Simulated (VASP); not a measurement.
# BaPb26S27 (a cell with a defect) in VASP: electric field gradients with PBE

Aim: the electric field gradients of BaPb26S27 (a cell with a defect) with PBE.

Program: VASP 6.6.1. These are calculated values, not measurements. Logs are shortened: lines on timing, memory, paths and dates and some standing lists are left out, and cuts for length are marked.

## Step 1: The cell of the first run

The cell holds a defect, 54 atoms: a = 12.583 Å, b = 12.583 Å, c = 12.583 Å, α = 60.00°, β = 60.00°, γ = 60.00°.

## Step 2: Electric field gradients, PBE

The input, INCAR:

```
PREC     = Accurate       # precision mode
ENCUT    = 520            # plane-wave cutoff, eV
EDIFF    = 1E-8           # SCF threshold, eV
ISMEAR   = -1             # smearing method
SIGMA    = 0.01           # smearing width, eV
LREAL    = Auto         
LASPH    = True           # aspherical terms in the spheres
NELM     = 100            # most SCF steps
ALGO     = Normal         # electronic algorithm
ISIF     = 2              # what is computed and relaxed
LWAVE    = False          # write WAVECAR
LCHARG   = False          # write CHGCAR
GGA      = PE             # functional
LEFG     = True         
NBANDS   = 301            # bands
LUSENCCL = False
```

The input, KPOINTS:

```
Automatic mesh
0
Gamma
  2 2 2
```

The input, POSCAR:

```
BaPb26S27
1.0
    0.0000000000      8.8972500000      8.8972500000
    8.8972500000      0.0000000000      8.8972500000
    8.8972500000      8.8972500000      0.0000000000
Ba Pb S
1 26 27
Direct
    0.0000000000      0.0000000000      0.0000000000
    0.0000000000      0.0000000000      0.3333333333
    0.0000000000      0.0000000000      0.6666666667
    0.0000000000      0.3333333333      0.0000000000
    0.0000000000      0.3333333333      0.3333333333
    0.0000000000      0.3333333333      0.6666666667
    0.0000000000      0.6666666667      0.0000000000
    0.0000000000      0.6666666667      0.3333333333
    0.0000000000      0.6666666667      0.6666666667
    0.3333333333      0.0000000000      0.0000000000
    0.3333333333      0.0000000000      0.3333333333
    0.3333333333      0.0000000000      0.6666666667
    0.3333333333      0.3333333333      0.0000000000
    0.3333333333      0.3333333333      0.3333333333
    0.3333333333      0.3333333333      0.6666666667
    0.3333333333      0.6666666667      0.0000000000
    0.3333333333      0.6666666667      0.3333333333
    0.3333333333      0.6666666667      0.6666666667
    0.6666666667      0.0000000000      0.0000000000
    0.6666666667      0.0000000000      0.3333333333
    0.6666666667      0.0000000000      0.6666666667
    0.6666666667      0.3333333333      0.0000000000
    0.6666666667      0.3333333333      0.3333333333
    0.6666666667      0.3333333333      0.6666666667
    0.6666666667      0.6666666667      0.0000000000
    0.6666666667      0.6666666667      0.3333333333
    0.6666666667      0.6666666667      0.6666666667
    0.1666666667      0.1666666667      0.1666666667
    0.1666666667      0.1666666667      0.5000000000
    0.1666666667      0.1666666667      0.8333333333
    0.1666666667      0.5000000000      0.1666666667
    0.1666666667      0.5000000000      0.5000000000
    0.1666666667      0.5000000000      0.8333333333
    0.1666666667      0.8333333333      0.1666666667
    0.1666666667      0.8333333333      0.5000000000
    0.1666666667      0.8333333333      0.8333333333
    0.5000000000      0.1666666667      0.1666666667
    0.5000000000      0.1666666667      0.5000000000
    0.5000000000      0.1666666667      0.8333333333
    0.5000000000      0.5000000000      0.1666666667
    0.5000000000      0.5000000000      0.5000000000
    0.5000000000      0.5000000000      0.8333333333
    0.5000000000      0.8333333333      0.1666666667
    0.5000000000      0.8333333333      0.5000000000
    0.5000000000      0.8333333333      0.8333333333
    0.8333333333      0.1666666667      0.1666666667
    0.8333333333      0.1666666667      0.5000000000
    0.8333333333      0.1666666667      0.8333333333
    0.8333333333      0.5000000000      0.1666666667
    0.8333333333      0.5000000000      0.5000000000
    0.8333333333      0.5000000000      0.8333333333
    0.8333333333      0.8333333333      0.1666666667
    0.8333333333      0.8333333333      0.5000000000
    0.8333333333      0.8333333333      0.8333333333
```

Potentials or basis: VASP PAW PBE potentials, release 64 (Ba_sv, Pb_d, S).

The run is started by

```console
$ cat potpaw_PBE.64/Ba_sv/POTCAR potpaw_PBE.64/Pb_d/POTCAR potpaw_PBE.64/S/POTCAR > POTCAR
$ mpirun -np 1 vasp_std > vasp.out
```

OUTCAR:

```text
PREC = Accurate
   ENCUT = 520
   EDIFF = 1E-8
   ISMEAR = -1
   LREAL = Auto
   LASPH = True
   NELM = 100
   ISIF = 2
   GGA = PE

 ion  position               nearest neighbor table
   1  0.000  0.000  0.000-  30 2.97  34 2.97  36 2.97  46 2.97  48 2.97  52 2.97  10 4.19  12 4.19
                            16 4.19  19 4.19  20 4.19  22 4.19   2 4.19   3 4.19   4 4.19   6 4.19
   2  0.000  0.000  0.333-  34 2.97  46 2.97  35 2.97  28 2.97  47 2.97  53 2.97   1 4.19
   3  0.000  0.000  0.667-  36 2.97  48 2.97  29 2.97  47 2.97  35 2.97  54 2.97   1 4.19
   4  0.000  0.333  0.000-  30 2.97  46 2.97  33 2.97  28 2.97  49 2.97  51 2.97   1 4.19
   5  0.000  0.333  0.333-  28 2.97  47 2.97  49 2.97  29 2.97  31 2.97  50 2.97
   6  0.000  0.333  0.667-  29 2.97  30 2.97  48 2.97  51 2.97  50 2.97  32 2.97   1 4.19
   7  0.000  0.667  0.000-  36 2.97  52 2.97  31 2.97  49 2.97  33 2.97  54 2.97   1 4.19
   8  0.000  0.667  0.333-  31 2.97  34 2.97  52 2.97  53 2.97  32 2.97  50 2.97   1 4.19
   9  0.000  0.667  0.667-  54 2.97  35 2.97  33 2.97  51 2.97  53 2.97  32 2.97
  10  0.333  0.000  0.000-  30 2.97  34 2.97  28 2.97  39 2.97  43 2.97  45 2.97   1 4.19
  11  0.333  0.000  0.333-  28 2.97  35 2.97  43 2.97  37 2.97  29 2.97  44 2.97
  12  0.333  0.000  0.667-  29 2.97  30 2.97  36 2.97  45 2.97  44 2.97  38 2.97   1 4.19
  13  0.333  0.333  0.000-  28 2.97  33 2.97  39 2.97  37 2.97  31 2.97  42 2.97
  14  0.333  0.333  0.333-  29 2.97  31 2.97  37 2.97  32 2.97  38 2.97  40 2.97
  15  0.333  0.333  0.667-  30 2.97  32 2.97  33 2.97  38 2.97  39 2.97  41 2.97
  16  0.333  0.667  0.000-  31 2.97  34 2.97  36 2.97  45 2.97  42 2.97  40 2.97   1 4.19
  17  0.333  0.667  0.333-  34 2.97  32 2.97  35 2.97  40 2.97  43 2.97  41 2.97
  18  0.333  0.667  0.667-  36 2.97  35 2.97  33 2.97  42 2.97  44 2.97  41 2.97
[... 34 lines left out ...]
  53  0.833  0.833  0.500-  27 2.97  20 2.97   8 2.97   2 2.97  21 2.97   9 2.97
  54  0.833  0.833  0.833-   9 2.97  21 2.97  25 2.97  19 2.97   7 2.97   3 2.97

  LATTYP: Found a face centered cubic cell.
 ALAT       =    17.7945000000

  Lattice vectors:

 A1 = (   0.0000000000,   8.8972500000,   8.8972500000)
 A2 = (   8.8972500000,   0.0000000000,   8.8972500000)
 A3 = (   8.8972500000,   8.8972500000,   0.0000000000)

Analysis of symmetry for initial positions (statically):
=====================================================================
 Subroutine PRICEL returns:
 Original cell was already a primitive cell.

 Routine SETGRP: Setting up the symmetry group for a
 face centered cubic supercell.

 Subroutine GETGRP returns: Found 48 space group operations
 (whereof 48 operations were pure point group operations)
 out of a pool of 48 trial point group operations.

The static configuration has the point symmetry O_h .

Analysis of symmetry for dynamics (positions and initial velocities):
=====================================================================
[... 1104 lines left out ...]
  in kB       27.2335634     27.2335634     27.2335634      0.0000000      0.0000000      0.0000000
  external PRESSURE =      27.2335634 kB  Pullay stress =       0.0000000 kB

 VOLUME and BASIS-vectors are now :
 -----------------------------------------------------------------------------
  energy-cutoff  :      520.00
  volume of cell :     1408.63
      direct lattice vectors                 reciprocal lattice vectors
     0.000000000  8.897250000  8.897250000    -0.056197140  0.056197140  0.056197140
     8.897250000  0.000000000  8.897250000     0.056197140 -0.056197140  0.056197140
     8.897250000  8.897250000  0.000000000     0.056197140  0.056197140 -0.056197140

 POSITION                                       TOTAL-FORCE (eV/Angst)
 -----------------------------------------------------------------------------------
      0.00000      0.00000      0.00000        -0.000000     -0.000000     -0.000000
      2.96575      2.96575      0.00000         0.046329      0.046329     -0.000000
      5.93150      5.93150      0.00000        -0.046329     -0.046329     -0.000000
      2.96575      0.00000      2.96575         0.046329     -0.000000      0.046329
      5.93150      2.96575      2.96575         0.008547     -0.008547     -0.008547
      8.89725      5.93150      2.96575        -0.000000     -0.046329      0.046329
[... 46 lines left out ...]
     11.86300     11.86300     14.82875        -0.000244     -0.000244      0.000244
     14.82875     14.82875     14.82875         0.000244      0.000244      0.000244
 -----------------------------------------------------------------------------------
    total drift:                                0.000000      0.000000      0.000000

  FREE ENERGIE OF THE ION-ELECTRON SYSTEM (eV)
  ---------------------------------------------------
  free  energy   TOTEN  =      -237.4384805587 eV

  energy  without entropy=     -237.4384805587  energy(sigma->0) =     -237.43848056

 Electric field gradients (V/A^2)
---------------------------------------------------------------------
 ion       V_xx      V_yy      V_zz      V_xy      V_xz      V_yz
---------------------------------------------------------------------
   1       0.000     0.000     0.000     0.000     0.000     0.000
   2      -0.292    -0.292     0.583    -0.540    -0.001    -0.001
   3      -0.292    -0.292     0.583    -0.540    -0.001    -0.001
   4      -0.292     0.583    -0.292    -0.001    -0.540    -0.001
   5       0.000    -0.000    -0.000     0.212     0.212    -0.215
   6       0.583    -0.292    -0.292    -0.001    -0.001     0.537
[... 46 lines left out ...]
  53      -0.000    -0.000     0.000     0.268    -0.269    -0.269
  54       0.000     0.000     0.000     0.268     0.268     0.268
---------------------------------------------------------------------

 Electric field gradients after diagonalization (V/A^2)
 (convention: |V_zz| > |V_xx| > |V_yy|)
----------------------------------------------------------------------
 ion       V_xx      V_yy      V_zz     asymmetry (V_yy - V_xx)/ V_zz
----------------------------------------------------------------------
   1      -0.000    -0.000     0.000       0.000
   2       0.583     0.248    -0.831       0.403
   3       0.583     0.248    -0.831       0.403
   4       0.583     0.248    -0.831       0.403
   5       0.215     0.211    -0.426       0.008
   6       0.583     0.246    -0.829       0.407
[... 46 lines left out ...]
  53      -0.269    -0.268     0.537       0.002
  54      -0.268    -0.268     0.536       0.000
----------------------------------------------------------------------

           NMR quadrupolar parameters

 Cq : quadrupolar parameter    Cq=e*Q*V_zz/h
 eta: asymmetry parameters     (V_yy - V_xx)/ V_zz
 Q  : nuclear electric quadrupole moment in mb (millibarn)
----------------------------------------------------------------------
 ion       Cq(MHz)       eta       Q (mb)
----------------------------------------------------------------------
   1       0.000       0.000       1.000
   2      -0.002       0.403       1.000
   3      -0.002       0.403       1.000
   4      -0.002       0.403       1.000
   5      -0.001       0.008       1.000
   6      -0.002       0.407       1.000
[... 46 lines left out ...]
  53       0.001       0.002       1.000
  54       0.001       0.000       1.000
----------------------------------------------------------------------
```

It took 3.9 min on 1 × NVIDIA H100 80GB with 1 thread of AMD EPYC 7R13 (Zen 3), shared host; peak memory 2.5 GiB.

Results:

- Free energy: -237.4385 eV
- Pressure: 2.7 GPa
- Largest force: 0.581 eV/Å
- Band gap on the k mesh: 0.52 eV
- Largest electric field gradient by atom: Ba -0.0; Pb -0.8, -0.4, +2.7 (each value once); S +0.5, -46.1, +0.9, -0.0 (each value once) V/Å²

Forces in eV/Å, atoms in the order of the input:
```
Ba   0.000  0.000  0.000
Pb   0.046  0.046  0.000
Pb  -0.046 -0.046  0.000
Pb   0.046  0.000  0.046
Pb   0.009 -0.009 -0.009
Pb   0.000 -0.046  0.046
Pb  -0.046  0.000 -0.046
Pb   0.000  0.046 -0.046
Pb  -0.009  0.009  0.009
Pb   0.000  0.046  0.046
Pb  -0.009  0.009 -0.009
Pb  -0.046  0.000  0.046
Pb  -0.009 -0.009  0.009
Pb   0.009  0.009  0.009
Pb   0.000  0.000  0.020
Pb  -0.046  0.046  0.000
Pb   0.000  0.020  0.000
Pb  -0.020  0.000  0.000
Pb   0.000 -0.046 -0.046
Pb   0.046  0.000 -0.046
Pb   0.009 -0.009  0.009
Pb   0.046 -0.046  0.000
Pb   0.020  0.000  0.000
Pb   0.000 -0.020  0.000
Pb   0.009  0.009 -0.009
Pb   0.000  0.000 -0.020
Pb  -0.009 -0.009 -0.009
S    0.000  0.000  0.000
S    0.000  0.000  0.000
S    0.000  0.000  0.581
S    0.000  0.000  0.000
S    0.000 -0.029 -0.029
S    0.029  0.000 -0.029
S    0.000  0.581  0.000
S    0.029 -0.029  0.000
S   -0.581  0.000  0.000
S    0.000  0.000  0.000
S   -0.029  0.000 -0.029
S    0.000  0.029 -0.029
S   -0.029 -0.029  0.000
S    0.000  0.000  0.000
S    0.029  0.029  0.000
S    0.000 -0.029  0.029
S    0.029  0.000  0.029
S    0.000  0.000  0.000
S    0.581  0.000  0.000
S   -0.029  0.029  0.000
S    0.000 -0.581  0.000
S   -0.029  0.000  0.029
S    0.000  0.029  0.029
S    0.000  0.000  0.000
S    0.000  0.000 -0.581
S    0.000  0.000  0.000
S    0.000  0.000  0.000
```

Levels at points of the mesh, in eV from the valence-band top:
| k point | band 266 | band 267 | band 268 | band 269 | band 270 | band 271 |
| --- | --- | --- | --- | --- | --- | --- |
| (0.00, 0.00, 0.00) | -0.52 | -0.52 | -0.52 | 1.24 | 1.53 | 1.55 |
| (0.50, 0.00, 0.00) | -0.62 | -0.49 | 0.00 | 0.52 | 1.26 | 1.28 |
| (0.50, 0.50, 0.00) | -0.71 | -0.64 | -0.64 | 1.66 | 1.85 | 1.85 |

Electric field gradients, principal values (V/Å²):
```tsv
atom	least	middle	greatest (by size)
1 Ba	0.000	0.000	0.000
2 Pb	0.248	0.583	-0.831
3 Pb	0.248	0.583	-0.831
4 Pb	0.248	0.583	-0.831
5 Pb	0.211	0.215	-0.426
6 Pb	0.246	0.583	-0.829
7 Pb	0.248	0.583	-0.831
8 Pb	0.246	0.583	-0.829
9 Pb	0.211	0.215	-0.426
10 Pb	0.248	0.583	-0.831
11 Pb	0.211	0.215	-0.426
12 Pb	0.246	0.583	-0.829
13 Pb	0.211	0.215	-0.426
14 Pb	0.215	0.215	-0.429
15 Pb	-1.366	-1.368	2.734
16 Pb	0.246	0.583	-0.829
17 Pb	-1.366	-1.368	2.734
18 Pb	-1.366	-1.368	2.734
19 Pb	0.248	0.583	-0.831
20 Pb	0.246	0.583	-0.829
21 Pb	0.211	0.215	-0.426
22 Pb	0.246	0.583	-0.829
23 Pb	-1.366	-1.368	2.734
24 Pb	-1.366	-1.368	2.734
25 Pb	0.211	0.215	-0.426
26 Pb	-1.366	-1.368	2.734
27 Pb	0.215	0.215	-0.429
28 S	-0.268	-0.268	0.536
29 S	-0.268	-0.269	0.537
30 S	23.044	23.044	-46.088
31 S	-0.268	-0.269	0.537
32 S	-0.333	-0.563	0.896
33 S	-0.334	-0.562	0.896
34 S	23.044	23.044	-46.088
35 S	-0.334	-0.562	0.896
36 S	23.044	23.044	-46.088
37 S	-0.268	-0.269	0.537
38 S	-0.333	-0.563	0.896
39 S	-0.334	-0.562	0.896
40 S	-0.333	-0.563	0.896
41 S	0.000	0.000	-0.001
42 S	-0.333	-0.563	0.896
43 S	-0.334	-0.562	0.896
44 S	-0.333	-0.563	0.896
45 S	-0.268	-0.269	0.537
46 S	23.044	23.044	-46.088
47 S	-0.334	-0.562	0.896
48 S	23.044	23.044	-46.088
49 S	-0.334	-0.562	0.896
50 S	-0.333	-0.563	0.896
51 S	-0.268	-0.269	0.537
52 S	23.044	23.044	-46.088
53 S	-0.268	-0.269	0.537
54 S	-0.268	-0.268	0.536
```

Caveat: without QUAD_EFG the Cq values of the log hold for a quadrupole moment of 1 mb, not for the nuclei; spin-orbit coupling is left out, which moves the levels of the heavy elements.
